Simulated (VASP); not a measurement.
# HfSiO4 (I4_1/amd) in VASP: single point with LDA

Aim: the single point of HfSiO4 with LDA.

Program: VASP 6.6.1. These are calculated values, not measurements. Logs are shortened: lines on timing, memory, paths and dates and some standing lists are left out, and cuts for length are marked.

### Step 1. The cell of the first run

Symmetry: I4_1/amd, No. 141, tetragonal system. The conventional cell has a = 6.524 Å, b = 6.524 Å, c = 5.923 Å, α = 90.00°, β = 90.00°, γ = 90.00°. Within 2.8 Å of Hf (site symmetry -4m2) lie 8 O at 2.09 to 2.24 Å. Si (site symmetry -4m2) has 4 O at 1.62 Å within 2.2 Å. O (site symmetry m) has 1 Si at 1.62 Å and 2 Hf at 2.09 to 2.24 Å within 2.3 Å.

### Step 2. Single point, LDA

Input file INCAR:

```
SYSTEM = HfSiO4
ALGO = Normal ; EDIFF = 1E-6
ENCUT = 520 ; GGA = CA
ISIF = 2 ; ISMEAR = 0
LASPH = .True. ; LCHARG = .True.
LELF = .True. ; LREAL = .False.
LVHAR = .True. ; LWAVE = .False.
NBANDS = 50 ; NELM = 60
PREC = Accurate ; SIGMA = 0.02
```

Input file KPOINTS:

```
k-points
0
Gamma
  8 8 8
  0 0 0
```

Input file POSCAR:

```
HfSiO4
1.0
   -3.2619459080      3.2619459080      2.9616227117
    3.2619459080     -3.2619459080      2.9616227117
    3.2619459080      3.2619459080     -2.9616227117
Hf Si O
2 2 8
Direct
    0.0000000000      0.0000000000      0.0000000000
    0.7500000000      0.2500000000      0.5000000000
    0.2500000000      0.7500000000      0.5000000000
    0.5000000000      0.5000000000      0.0000000000
    0.1330005922      0.3180571838      0.8149434084
    0.0680571838      0.7531137754      0.6850565916
    0.0680571838      0.3830005922      0.3149434084
    0.5031137754      0.3180571838      0.1850565916
    0.6819428162      0.4968862246      0.8149434084
    0.6169994078      0.9319428162      0.6850565916
    0.2468862246      0.9319428162      0.3149434084
    0.6819428162      0.8669994078      0.1850565916
```

Potentials or basis: VASP PAW LDA potentials, release 64 (Hf_pv, Si, O).

Command:

```console
$ cat potpaw_LDA.64/Hf_pv/POTCAR potpaw_LDA.64/Si/POTCAR potpaw_LDA.64/O/POTCAR > POTCAR
$ mpirun -np 1 vasp_std > vasp.out
```

OUTCAR:

```text
SYSTEM = HfSiO4
   EDIFF = 1E-6
   ENCUT = 520
   GGA = CA
   ISIF = 2
   ISMEAR = 0
   LASPH = .True.
   LREAL = .False.
   NELM = 60
   PREC = Accurate

 ion  position               nearest neighbor table
   1  0.000  0.000  0.000-   6 2.09   7 2.09  10 2.09  11 2.09   8 2.24   5 2.24  12 2.24   9 2.24
                             4 2.96   4 2.96   2 3.58   2 3.58   2 3.58   2 3.58
   2  0.750  0.250  0.500-   5 2.09   8 2.09   9 2.09  12 2.09   7 2.24  10 2.24   6 2.24  11 2.24
                             3 2.96   3 2.96   1 3.58   1 3.58   1 3.58   1 3.58
   3  0.250  0.750  0.500-   6 1.62   7 1.62  10 1.62  11 1.62   2 2.96   2 2.96
   4  0.500  0.500  0.000-   5 1.62   8 1.62   9 1.62  12 1.62   1 2.96   1 2.96
   5  0.133  0.318  0.815-   4 1.62   2 2.09   1 2.24
   6  0.068  0.753  0.685-   3 1.62   1 2.09   2 2.24
   7  0.068  0.383  0.315-   3 1.62   1 2.09   2 2.24
   8  0.503  0.318  0.185-   4 1.62   2 2.09   1 2.24
   9  0.682  0.497  0.815-   4 1.62   2 2.09   1 2.24
  10  0.617  0.932  0.685-   3 1.62   1 2.09   2 2.24
  11  0.247  0.932  0.315-   3 1.62   1 2.09   2 2.24
  12  0.682  0.867  0.185-   4 1.62   2 2.09   1 2.24

  LATTYP: Found a body centered tetragonal cell.
 ALAT       =     6.5238918160
 C/A-ratio  =     0.9079312764

  Lattice vectors:

 A1 = (  -3.2619459080,   3.2619459080,   2.9616227117)
 A2 = (   3.2619459080,  -3.2619459080,   2.9616227117)
 A3 = (   3.2619459080,   3.2619459080,  -2.9616227117)

Analysis of symmetry for initial positions (statically):
=====================================================================
 Subroutine PRICEL returns:
 Original cell was already a primitive cell.

 Routine SETGRP: Setting up the symmetry group for a
 body centered tetragonal supercell.

 Subroutine GETGRP returns: Found 16 space group operations
 (whereof  8 operations were pure point group operations)
 out of a pool of 16 trial point group operations.

The static configuration has the point symmetry D_2d.
 The point group associated with its full space group is D_4h.

Analysis of symmetry for dynamics (positions and initial velocities):
=====================================================================
 Subroutine PRICEL returns:
 Original cell was already a primitive cell.

 Routine SETGRP: Setting up the symmetry group for a
 body centered tetragonal supercell.

 Subroutine GETGRP returns: Found 16 space group operations
 (whereof  8 operations were pure point group operations)
 out of a pool of 16 trial point group operations.

The dynamic configuration has the point symmetry D_2d.
 The point group associated with its full space group is D_4h.

 Subroutine INISYM returns: Found 16 space group operations
 (whereof  8 operations are pure point group operations),
 and found     1 'primitive' translations

----------------------------------------------------------------------------------------

                                     Primitive cell

  volume of cell :     126.0501

  direct lattice vectors                    reciprocal lattice vectors
    -3.261945908  3.261945908  2.961622712     0.000000000  0.153282738  0.168826366
     3.261945908 -3.261945908  2.961622712     0.153282738  0.000000000  0.168826366
     3.261945908  3.261945908 -2.961622712     0.153282738  0.153282738  0.000000000

  length of vectors
     5.481951413  5.481951413  5.481951413     0.228030567  0.228030567  0.216774527

  position of ions in fractional coordinates (direct lattice)
     0.000000000  0.000000000  0.000000000
     0.750000000  0.250000000  0.500000000
     0.250000000  0.750000000  0.500000000
     0.500000000  0.500000000  0.000000000
     0.133000592  0.318057184  0.814943408
     0.068057184  0.753113775  0.685056592
     0.068057184  0.383000592  0.314943408
     0.503113775  0.318057184  0.185056592
     0.681942816  0.496886225  0.814943408
     0.616999408  0.931942816  0.685056592
     0.246886225  0.931942816  0.314943408
     0.681942816  0.866999408  0.185056592

  ion indices of the primitive-cell ions
   primitive index   ion index
                 1           1
                 2           2
                 3           3
                 4           4
                 5           5
                 6           6
                 7           7
                 8           8
                 9           9
                10          10
                11          11
                12          12

----------------------------------------------------------------------------------------

 KPOINTS: k-points

Automatic generation of k-mesh.
 Grid dimensions read from file:
 generate k-points for:    8    8    8

 Generating k-lattice:

  Cartesian coordinates                     Fractional coordinates (reciprocal lattice)
     0.000000000  0.019160342  0.021103296     0.125000000  0.000000000 -0.000000000
     0.019160342  0.000000000  0.021103296     0.000000000  0.125000000 -0.000000000
     0.019160342  0.019160342  0.000000000     0.000000000  0.000000000  0.125000000

  Length of vectors
     0.028503821  0.028503821  0.027096816

  Shift w.r.t. Gamma in fractional coordinates (k-lattice)
     0.000000000  0.000000000  0.000000000

 Subroutine IBZKPT returns following result:
 ===========================================

 Found     59 irreducible k-points:

 Following reciprocal coordinates:
            Coordinates               Weight
  0.000000  0.000000  0.000000      1.000000
  0.125000 -0.000000  0.000000      8.000000
  0.250000 -0.000000  0.000000      8.000000
  0.375000 -0.000000  0.000000      8.000000
  0.500000 -0.000000  0.000000      4.000000
  0.125000  0.125000  0.000000      8.000000
[... 16 lines left out ...]
  0.250000  0.125000  0.125000     16.000000
  0.375000  0.125000  0.125000      8.000000
 [... further k-points ...]
   k-points           NKPTS =     59   k-points in BZ     NKDIM =     59   number of bands    NBANDS=     50
   number of dos      NEDOS =    301   number of ions     NIONS =     12
   total plane-waves  NPLWV =  74088
   dimension x,y,z NGX =    42 NGY =   42 NGZ =   42
   dimension x,y,z NGXF=    84 NGYF=   84 NGZF=   84
   ions per type =               2   2   8
   NGX,Y,Z   is equivalent  to a cutoff of  12.74, 12.74, 12.74 a.u.
   NGXF,Y,Z  is equivalent  to a cutoff of  25.47, 25.47, 25.47 a.u.
 SYSTEM =  HfSiO4
   PREC   = accura    normal or accurate (medium, high low for compatibility)
   ISTART =      0    job   : 0-new  1-cont  2-samecut
   ICHARG =      2    charge: 1-file 2-atom 10-const
   ISPIN  =      1    spin polarized calculation?
   LNONCOLLINEAR =      F non collinear calculations
   LSORBIT =      F    spin-orbit coupling
   LASPH  =      T    aspherical Exc in radial PAW
   ENCUT  =  520.0 eV  38.22 Ry    6.18 a.u.  10.19 10.19 10.19*2*pi/ulx,y,z
   NELM   =     60;   NELMIN=  2; NELMDL= -5     # of ELM steps
   EDIFF  = 0.1E-05   stopping-criterion for ELM
   LREAL  =      F    real-space projection
   EDIFFG = 0.1E-04   stopping-criterion for IOM
   NSW    =      0    number of steps for IOM
   IBRION =     -1    ionic relax: 0-MD 1-quasi-New 2-CG
   NFREE  =      0    steps in history (QN), initial steepest desc. (CG)
   ISIF   =      2    stress and relaxation
   ISYM   =      2    0-nonsym 1-usesym 2-fastsym
   POTIM  = 0.5000    time-step for ionic-motion
   TEBEG  =    0.0;   TEEND  =   0.0 temperature during run
   PSTRESS=    0.0 pullay stress
   NELECT =      76.0000    total number of electrons
   NUPDOWN=      -1.0000    fix difference up-down
   EMIN   =  10.00;   EMAX   =-10.00  energy-range for DOS
   EFERMI =   0.00;   METHOD = LEGACY
   ISMEAR =     0;   SIGMA  =   0.02  broadening in eV -4-tet -1-fermi 0-gaus
   EFERMI_NEDOS =   21; number of points for ismear=-14 and -15
   IALGO  =     38    algorithm
   IMIX   =      4    mixing-type and parameters
     AMIX     =   0.40;   BMIX     =  1.00
     AMIX_MAG =   1.60;   BMIX_MAG =  1.00
  volume/ion in A,a.u.               =      10.50        70.89
  Fermi-wavevector in a.u.,A,eV,Ry     =   1.383030  2.613548 26.024845  1.912772
  Thomas-Fermi vector in A             =   2.507666
   LORBIT       =      0    0 simple, 1 ext, 2 COOP (PROOUT), +10 PAW based schemes
   GGA     = CA    functional components
   LHFCALC =     F    Hartree Fock is set to
   AEXX    =    0.0000 exact exchange contribution
   IVDW    =     0    specifies the selected vdW correction
   LEPSILON=     F    determine dielectric tensor
   LRPA    =     F    only Hartree local field effects (RPA)
 non-spin polarized calculation
 Gauss-broadening in eV      SIGMA  =   0.02
  energy-cutoff  :      520.00
  volume of cell :      126.05
 maximum number of plane-waves:      3407
 NGX is ok and might be reduce to    42
   NGX = 21   NGY = 21   NGZ = 21

 number of electron      75.9999987 magnetization

 Free energy of the ion-electron system (eV)
  ---------------------------------------------------
  ext. energy  EPLUGINS =         0.00000000
  ---------------------------------------------------
  free energy    TOTEN  =      -119.06074300 eV

  energy without entropy =     -119.06074300  energy(sigma->0) =     -119.06074300

 E-fermi :   3.4100     XC(G=0): -11.7149

 val. band max:        3.2645035822   @ k =   0.0000   0.0000   0.0000
 cond. band min:       8.6354196819   @ k =   0.3750   0.3750   0.1250
 fundamental gap:      5.3709160997
 Fermi energy:         3.4099781385

 k-point     1 :       0.0000    0.0000    0.0000
  band No.  band energies     occupation
      1     -25.7103      2.00000
      2     -25.7103      2.00000
      3     -25.6232      2.00000
      4     -25.6113      2.00000
      5     -25.5003      2.00000
      6     -25.5003      2.00000
[... 42 lines left out ...]
     49      12.5888      0.00000
     50      13.0745      0.00000
[... 1217 lines left out ...]
     49      12.5299      0.00000
     50      12.8692      0.00000

 [... further k-points ...]

------------------------ aborting loop because EDIFF is reached ----------------------------------------

  FORCE on cell =-STRESS in cart. coord.  units (eV):
  Direction    XX          YY          ZZ          XY          YZ          ZX
  --------------------------------------------------------------------------------------
  -------------------------------------------------------------------------------------
  Total       -1.0146301     -1.0146301     -0.6602065      0.0000000     -0.0000000      0.0000000
  in kB      -12.8965953    -12.8965953     -8.3916452      0.0000000     -0.0000000      0.0000000
  external PRESSURE =     -11.3949453 kB  Pullay stress =       0.0000000 kB

 VOLUME and BASIS-vectors are now :
 -----------------------------------------------------------------------------
  energy-cutoff  :      520.00
  volume of cell :      126.05
      direct lattice vectors                 reciprocal lattice vectors
    -3.261945908  3.261945908  2.961622712     0.000000000  0.153282738  0.168826366
     3.261945908 -3.261945908  2.961622712     0.153282738  0.000000000  0.168826366
     3.261945908  3.261945908 -2.961622712     0.153282738  0.153282738  0.000000000

 POSITION                                       TOTAL-FORCE (eV/Angst)
 -----------------------------------------------------------------------------------
      0.00000      0.00000      0.00000        -0.000000     -0.000000     -0.000000
     -0.00000      3.26195      1.48081        -0.000000     -0.000000     -0.000000
      3.26195     -0.00000      1.48081        -0.000000     -0.000000     -0.000000
      0.00000      0.00000      2.96162        -0.000000     -0.000000     -0.000000
      3.26195      2.05466     -1.07769        -0.000000     -0.144539     -0.140876
      4.46924      0.00000      0.40312         0.144539     -0.000000     -0.140876
      2.05466      0.00000      0.40312        -0.144539     -0.000000     -0.140876
      0.00000      1.20729      1.88393        -0.000000      0.144539     -0.140876
      2.05466      3.26195      1.07769        -0.144539     -0.000000      0.140876
      3.26195      1.20729      2.55850        -0.000000      0.144539      0.140876
      3.26195     -1.20729      2.55850        -0.000000     -0.144539      0.140876
      1.20729      0.00000      4.03931         0.144539      0.000000      0.140876
 -----------------------------------------------------------------------------------
    total drift:                                0.000000      0.000000     -0.000000

  FREE ENERGIE OF THE ION-ELECTRON SYSTEM (eV)
  ---------------------------------------------------
  free  energy   TOTEN  =      -119.0607430040 eV

  energy  without entropy=     -119.0607430040  energy(sigma->0) =     -119.06074300
```

It took 6.5 min on 1 thread of Intel Xeon Platinum 8259CL at 2.50GHz (Skylake/Cascade Lake), shared host; peak memory 0.41 GiB.

What came out:

| Item | Value |
| --- | --- |
| Free energy | -119.0607 eV |
| Pressure | -1.1 GPa |
| Largest force | 0.202 eV/Å |
| Band gap on the k mesh | 5.37 eV (least direct gap 5.76 eV) |

Forces on the atoms (eV/Å):
```
Hf   0.000  0.000  0.000
Hf   0.000  0.000  0.000
Si   0.000  0.000  0.000
Si   0.000  0.000  0.000
O    0.000 -0.145 -0.141
O    0.145  0.000 -0.141
O   -0.145  0.000 -0.141
O    0.000  0.145 -0.141
O   -0.145  0.000  0.141
O    0.000  0.145  0.141
O    0.000 -0.145  0.141
O    0.145  0.000  0.141
```

Levels at points of the mesh, in eV from the valence-band top:
| k point | band 34 | band 35 | band 36 | band 37 | band 38 | band 39 | band 40 | band 41 | band 42 | band 43 |
| --- | --- | --- | --- | --- | --- | --- | --- | --- | --- | --- |
| (0.00, 0.00, 0.00) | -0.65 | -0.58 | -0.56 | -0.56 | 0.00 | 5.80 | 6.13 | 6.19 | 6.29 | 6.29 |
| (0.50, 0.00, 0.00) | -1.17 | -0.98 | -0.86 | -0.28 | -0.18 | 5.67 | 5.84 | 6.67 | 6.85 | 6.98 |
| (0.50, 0.50, 0.00) | -1.03 | -0.97 | -0.97 | -0.64 | -0.64 | 5.37 | 5.37 | 6.57 | 6.57 | 6.62 |
| (0.50, 0.50, 0.50) | -1.39 | -1.14 | -1.14 | -0.86 | -0.86 | 6.33 | 6.33 | 6.70 | 6.70 | 6.86 |

Caveat: spin-orbit coupling is left out, which moves the levels of the heavy elements.
